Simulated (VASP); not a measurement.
WC, 2 atoms in the cell. It takes space group P-6m2 (No. 187, hexagonal). The conventional cell has a = 2.897 Å, b = 2.897 Å, c = 2.822 Å, α = 90.00°, β = 90.00°, γ = 120.00°. Within 2.9 Å of W (site symmetry -6m2) lie 6 C at 2.19 Å and 8 W at 2.82 to 2.90 Å. C (site symmetry -6m2) has 6 W at 2.19 Å and 8 C at 2.82 to 2.90 Å within 2.9 Å. 

| Item | Value |
| --- | --- |
| Program | VASP 6.6.1 |
| Task | relaxation of shape and atoms at fixed volume |
| Functional | PBEsol |
| Potentials or basis | VASP PAW PBE potentials, release 64 (W_sv, C) |
| Cutoff | 600 eV |
| k mesh | 10 × 10 × 8 |
| Occupations | gaussian, width 0.05 eV |
| Spin | no spin polarisation |
| Dipole correction | no |
| Further INCAR settings | ALGO = Normal; EDIFF = 1e-07; IBRION = 2; EDIFFG = -0.01; NSW = 60; ISIF = 4 |

Potentials or basis: VASP PAW PBE potentials, release 64 (W_sv, C).

The run is started by

```console
$ cat potpaw_PBE.64/W_sv/POTCAR potpaw_PBE.64/C/POTCAR > POTCAR
$ mpirun -np 1 vasp_std > vasp.out
```

Hardware: 1 thread of Intel Xeon 8481C (shared host).

**Question.** How long does it take, and how much memory?

**Answer.** It took 24 s on 1 thread of Intel Xeon 8481C, on a shared host, peak memory 0.16 GiB. Counts: scf iterations 25, k points 70, ion steps 3.
